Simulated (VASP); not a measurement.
CsSi2, 6 atoms in the cell. The structure is tetragonal, space group I4_1/amd (No. 141). The conventional cell has a = 4.338 Å, b = 4.338 Å, c = 15.017 Å, α = 90.00°, β = 90.00°, γ = 90.00°. Within 4.4 Å of Cs (site symmetry -4m2) lie 12 Si at 3.31 to 3.32 Å and 8 Cs at 4.34 Å. Within 3.4 Å of Si (site symmetry 2mm) lie 3 Si at 2.49 to 2.51 Å and 6 Cs at 3.31 to 3.32 Å. 

- Program: VASP 6.6.1
- Task: single point
- Functional: PBE
- Potentials or basis: VASP PAW PBE potentials, release 64 (Cs_sv, Si)
- Cutoff: 500 eV
- k mesh: 8 × 8 × 8
- Occupations: gaussian, width 0.0324 eV
- Spin: no spin polarisation
- Dipole correction: no
- Further INCAR settings: ALGO = Normal; EDIFF = 1e-06; NBANDS = 26

Potentials or basis: VASP PAW PBE potentials, release 64 (Cs_sv, Si).

Command:

```console
$ cat potpaw_PBE.64/Cs_sv/POTCAR potpaw_PBE.64/Si/POTCAR > POTCAR
$ mpirun -np 1 vasp_std > vasp.out
```

Hardware: 1 thread of Intel Xeon 8481C, with other jobs on the host.

Problem. How long does it take, and how much memory?

Solution. Wall time 4.3 min on 1 thread of Intel Xeon 8481C, on a shared host, peak memory 0.33 GiB. Counts: scf iterations 18, k points 59.
